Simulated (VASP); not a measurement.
# PIr (F-43m) in VASP: further runs, part 2 of 2

VASP 6.6.1. The steps go on from the part before.

## 4. Single point, PBE

This run uses another cell than the first one, of 18.11 Å³/atom.

Input file INCAR:

```
SYSTEM = PIr
PREC = Accurate
ENCUT = 500
EDIFF = 1E-6
ISMEAR = 0
SIGMA = 0.1
LREAL = .FALSE.
LASPH = .TRUE.
NELM = 120
ALGO = Normal
ISIF = 2
LWAVE = .FALSE.
LCHARG = .TRUE.
GGA = PE
LELF = .TRUE.
LVHAR = .TRUE.
NBANDS = 14
GGA_COMPAT = .FALSE.
```

Input file KPOINTS:

```
Automatic mesh
0
G
  18 18 18
  0 0 0
```

Input file POSCAR:

```
PIr
1.0
    0.0000000000      2.6262035531      2.6262035531
    2.6262035531      0.0000000000      2.6262035531
    2.6262035531      2.6262035531      0.0000000000
P Ir
1 1
Direct
    0.2500000000      0.2500000000      0.2500000000
    0.0000000000      0.0000000000      0.0000000000
```

Potentials or basis: VASP PAW PBE potentials, release 64 (P, Ir).

Started as:

```bash
$ cat potpaw_PBE.64/P/POTCAR potpaw_PBE.64/Ir/POTCAR > POTCAR
$ mpirun -np 1 vasp_std > vasp.out
```

OUTCAR:

```text
SYSTEM = PIr
   PREC = Accurate
   ENCUT = 500
   EDIFF = 1E-6
   ISMEAR = 0
   LREAL = .FALSE.
   LASPH = .TRUE.
   NELM = 120
   ISIF = 2
   GGA = PE

 ion  position               nearest neighbor table
   1  0.250  0.250  0.250-   2 2.27   2 2.27   2 2.27   2 2.27
   2  0.000  0.000  0.000-   1 2.27   1 2.27   1 2.27   1 2.27

  LATTYP: Found a face centered cubic cell.
 ALAT       =     5.2524071062

  Lattice vectors:

 A1 = (   0.0000000000,   2.6262035531,   2.6262035531)
 A2 = (   2.6262035531,   0.0000000000,   2.6262035531)
 A3 = (   2.6262035531,   2.6262035531,   0.0000000000)

Analysis of symmetry for initial positions (statically):
=====================================================================
 Subroutine PRICEL returns:
 Original cell was already a primitive cell.

 Routine SETGRP: Setting up the symmetry group for a
 face centered cubic supercell.

 Subroutine GETGRP returns: Found 24 space group operations
 (whereof 24 operations were pure point group operations)
 out of a pool of 48 trial point group operations.

The static configuration has the point symmetry T_d .

Analysis of symmetry for dynamics (positions and initial velocities):
=====================================================================
 Subroutine PRICEL returns:
 Original cell was already a primitive cell.

 Routine SETGRP: Setting up the symmetry group for a
 face centered cubic supercell.

 Subroutine GETGRP returns: Found 24 space group operations
 (whereof 24 operations were pure point group operations)
 out of a pool of 48 trial point group operations.

The dynamic configuration has the point symmetry T_d .

 Subroutine INISYM returns: Found 24 space group operations
 (whereof 24 operations are pure point group operations),
 and found     1 'primitive' translations

----------------------------------------------------------------------------------------

                                     Primitive cell

  volume of cell :      36.2256

  direct lattice vectors                    reciprocal lattice vectors
     0.000000000  2.626203553  2.626203553    -0.190388898  0.190388898  0.190388898
[... 118 lines left out ...]
 Gauss-broadening in eV      SIGMA  =   0.10
  energy-cutoff  :      500.00
  volume of cell :       36.23
 maximum number of plane-waves:       941
   NGX = 13   NGY = 13   NGZ = 13

 number of electron      14.0000001 magnetization

 Free energy of the ion-electron system (eV)
  ---------------------------------------------------
  ext. energy  EPLUGINS =         0.00000000
  ---------------------------------------------------
  free energy    TOTEN  =       -15.02334118 eV

  energy without entropy =      -15.01750855  energy(sigma->0) =      -15.02042486

 E-fermi :   6.8263     XC(G=0): -11.0777

 val. band max:        6.8210094881   @ k =  -0.3333   0.2778   0.0000
 cond. band min:       6.8300868387   @ k =   0.4444   0.3889   0.0000
 fundamental gap:      0.0090773507
 Fermi energy:         6.8262779532

 k-point     1 :       0.0000    0.0000    0.0000
  band No.  band energies     occupation
      1      -6.4257      2.00000
      2       1.0764      2.00000
      3       1.0764      2.00000
      4       1.0764      2.00000
      5       4.0007      2.00000
      6       4.0007      2.00000
      7      10.3706      0.00000
      8      11.8847      0.00000
      9      11.8847      0.00000
     10      11.8847      0.00000
     11      14.2755      0.00000
     12      14.2755      0.00000
     13      14.2755      0.00000
     14      19.9977      0.00000
[... 377 lines left out ...]
      1      -5.7429      2.00000
      2       0.7062      2.00000
      3       1.3591      2.00000
      4       1.3712      2.00000
      5       3.8521      2.00000
      6       4.0835      2.00000
      7       8.0485      0.00000
      8      10.1496      0.00000
      9      11.0695      0.00000
     10      11.9285      0.00000
     11      14.4376      0.00000
     12      15.0208      0.00000
     13      15.1900      0.00000
     14      19.5388      0.00000

 [... further k-points ...]

------------------------ aborting loop because EDIFF is reached ----------------------------------------

  FORCE on cell =-STRESS in cart. coord.  units (eV):
  Direction    XX          YY          ZZ          XY          YZ          ZX
  --------------------------------------------------------------------------------------
  -------------------------------------------------------------------------------------
  Total        0.1020412      0.1020412      0.1020412      0.0000000      0.0000000      0.0000000
  in kB        4.5130588      4.5130588      4.5130588      0.0000000      0.0000000      0.0000000
  external PRESSURE =       4.5130588 kB  Pullay stress =       0.0000000 kB

 VOLUME and BASIS-vectors are now :
 -----------------------------------------------------------------------------
  energy-cutoff  :      500.00
  volume of cell :       36.23
      direct lattice vectors                 reciprocal lattice vectors
     0.000000000  2.626203553  2.626203553    -0.190388898  0.190388898  0.190388898
     2.626203553  0.000000000  2.626203553     0.190388898 -0.190388898  0.190388898
     2.626203553  2.626203553  0.000000000     0.190388898  0.190388898 -0.190388898

 POSITION                                       TOTAL-FORCE (eV/Angst)
 -----------------------------------------------------------------------------------
      1.31310      1.31310      1.31310         0.000000      0.000000      0.000000
      0.00000      0.00000      0.00000        -0.000000     -0.000000     -0.000000
 -----------------------------------------------------------------------------------
    total drift:                               -0.000000     -0.000000     -0.000000

  FREE ENERGIE OF THE ION-ELECTRON SYSTEM (eV)
  ---------------------------------------------------
  free  energy   TOTEN  =       -15.0233411801 eV

  energy  without entropy=      -15.0175085456  energy(sigma->0) =      -15.02042486
```

OSZICAR:

```text
N       E                     dE             d eps       ncg     rms          rms(c)
DAV:   1     0.779808820129E+02    0.77981E+02   -0.59712E+03  5516   0.869E+02
DAV:   2    -0.118178799734E+02   -0.89799E+02   -0.77621E+02  5646   0.212E+02
DAV:   3    -0.156432592169E+02   -0.38254E+01   -0.37752E+01  7158   0.480E+01
DAV:   4    -0.156988642613E+02   -0.55605E-01   -0.55576E-01  6378   0.622E+00
DAV:   5    -0.157001639334E+02   -0.12997E-02   -0.12995E-02  7522   0.942E-01    0.154E+01
DAV:   6    -0.151214155275E+02    0.57875E+00   -0.29758E+00  7362   0.184E+01    0.485E+00
DAV:   7    -0.150466995841E+02    0.74716E-01   -0.33900E-01  6986   0.652E+00    0.386E+00
DAV:   8    -0.150233075497E+02    0.23392E-01   -0.24333E-02  7242   0.137E+00    0.290E-01
DAV:   9    -0.150232657014E+02    0.41848E-04   -0.18585E-03  8684   0.373E-01    0.162E-01
DAV:  10    -0.150233466857E+02   -0.80984E-04   -0.11428E-04  6942   0.785E-02    0.170E-02
DAV:  11    -0.150233403447E+02    0.63410E-05   -0.20298E-05  7646   0.519E-02    0.498E-03
DAV:  12    -0.150233411801E+02   -0.83536E-06   -0.33618E-06  6852   0.113E-02
   1 F= -.15023341E+02 E0= -.15020425E+02  d E =-.583263E-02
```

Wall time 60 s (1 thread of Intel Xeon 8481C, shared host); peak memory 0.23 GiB.

Results:

```yaml
Free_energy: -15.0233 eV
Pressure: 0.5 GPa
Band_gap_on_the_k_mesh: zero (bands 7 and 8 overlap by 4.24 eV)
```

Caveat: spin-orbit coupling is left out, which moves the levels of the heavy elements.

## 5. Summary

```tsv
spin	cell	k mesh	gap on the mesh (eV)	pressure (GPa)
off	a = 3.721 Å, angles 60.0°, 2 atoms	6 × 6 × 6	none	0.1
collinear	a = 3.721 Å, angles 60.0°, 2 atoms	6 × 6 × 6	none	0.1
off	a = 3.714 Å, angles 60.0°, 2 atoms	18 × 18 × 18	none	0.5
```

Alike in all rows: task single point; level PBE; potentials or basis VASP PAW PBE potentials, release 64 (P, Ir); cutoff (eV) 500; smearing gaussian 0.1 eV.

Caveats: spin-orbit coupling is left out, which moves the levels of the heavy elements.

Total energies depend on the potentials used, so only differences within one code and one set of settings carry meaning.

The gap in the log of VASP goes by the Fermi energy; the results here count the filled bands.